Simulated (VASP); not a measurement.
Here is a VASP 6.6.1 calculation.

The input INCAR:

```
  ALGO = Normal
  EDIFF = 1E-7
  ENCUT = 520
  GGA = PE
  ISIF = 2
  ISMEAR = 0
  LASPH = T
  LCHARG = F
  LREAL = F
  LWAVE = F
  NBANDS = 34
  NELM = 60
  PREC = Accurate
  SIGMA = 0.1
```

File KPOINTS:

```
k-points
0
Gamma
  10 10 10
```

POSCAR

```
Mo3N2
1.0
    4.0309543595      0.0000000000      0.0000000000
    0.0000000000      4.0309543595      0.0000000000
    0.0000000000      0.0000000000      4.0309543595
Mo N
3 2
Direct
    0.5000000000      0.0000000000      0.0000000000
    0.0000000000      0.5000000000      0.0000000000
    0.0000000000      0.0000000000      0.5000000000
    0.5000000000      0.5000000000      0.5000000000
    0.0000000000      0.0000000000      0.0000000000
```

Potentials or basis: VASP PAW PBE potentials, release 64 (Mo_sv, N).

Command:

```console
$ cat potpaw_PBE.64/Mo_sv/POTCAR potpaw_PBE.64/N/POTCAR > POTCAR
$ mpirun -np 1 vasp_std > vasp.out
```

(1) Estimate the pressure.

(2) What does it give for the band gap on the k mesh?

Answers

(1) 0.4 GPa.

(2) zero (bands 26 and 27 overlap by 1.80 eV).

Timing: the PBE single point behind this (5 atoms in its input) took 99 s of wall time on one MPI rank of Intel Xeon Platinum 8259CL (Skylake/Cascade Lake). The host was shared, so the time is rough.
